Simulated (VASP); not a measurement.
The system is CeO2.

```xyz
3
Lattice="0.0000 2.7186 2.7186 2.7186 0.0000 2.7186 2.7186 2.7186 0.0000" Properties=species:S:1:pos:R:3 pbc="T T T"
Ce    0.0000    0.0000    0.0000
O     1.3593    1.3593    1.3593
O     4.0780    4.0780    4.0780
```

Base run:

```yaml
Program: VASP 6.6.1
Functional: HSE06
Potentials_or_basis: VASP PAW PBE potentials, release 64 (Ce, O)
Cutoff: 520 eV
k_mesh: 6 × 6 × 6
Occupations: gaussian, width 0.01 eV
Spin: no spin polarisation
```

Its results: band gap on the k mesh 3.61 eV (least direct gap 3.75 eV); pressure -4.7 GPa.

**Question.** The run is repeated on the same cell with these changes: functional from HSE06 to PBE0. What comes out?

**Answer.** Band gap on the k mesh 4.39 eV (least direct gap 4.52 eV); pressure -4.6 GPa.

Caveats: the cell stands under tension; the PAW data sets were made with another functional, which shifts forces and pressure a little; spin-orbit coupling is left out, which moves the levels of the heavy elements.

A k mesh can miss the band edges.

Wall-clock times with 3 atoms in the input: HSE06 single point, 51 min on one MPI rank of AMD EPYC 9R45 (Zen 5); PBE0 single point, 94 min on one MPI rank of Intel Xeon Platinum 8175M (Skylake/Cascade Lake). This isn't a like-for-like benchmark. The hosts were shared with other jobs, which can slow a run.
